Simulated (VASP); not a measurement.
Here is a VASP 6.6.1 calculation.

Contents of INCAR:

```
ALGO = Normal
EDIFF = 1E-7
EDIFFG = -0.005
ENCUT = 520
GGA = PS
GGA_COMPAT = F
IBRION = 2
ISIF = 2
ISMEAR = 0
LASPH = T
LCHARG = F
LREAL = F
LWAVE = F
NELM = 120
NELMDL = -8
NELMIN = 4
NSW = 50
PREC = Accurate
SIGMA = 0.01
```

KPOINTS

```
k-points
0
Gamma
  1 1 1
```

Contents of POSCAR:

```
F
1.0
   11.0000000000      0.0000000000      0.0000000000
    0.0000000000     11.5000000000      0.0000000000
    0.0000000000      0.0000000000     12.0000000000
F
2
Direct
    0.5000000000      0.5000000000      0.4408333333
    0.5000000000      0.5000000000      0.5591666667
```

Potentials or basis: VASP PAW PBE potentials, release 64 (F).

Launch:

```sh
$ cat potpaw_PBE.64/F/POTCAR > POTCAR
$ mpirun -np 1 vasp_gam > vasp.out
```

Predict the energy gained by relaxing.

1.0 meV/atom.

Estimate the gap between the frontier levels.

3.51 eV.

Final structure:
```
CELL_PARAMETERS angstrom
11.00000 0.00000 0.00000
0.00000 11.50000 0.00000
0.00000 0.00000 12.00000
ATOMIC_POSITIONS crystal
F 0.50000 0.50000 0.44127
F 0.50000 0.50000 0.55873
```

Timing: the PBEsol relaxation behind this (2 atoms in its input) needed 3.3 min on one MPI rank of Intel Xeon 8481C. The host was shared with other jobs.
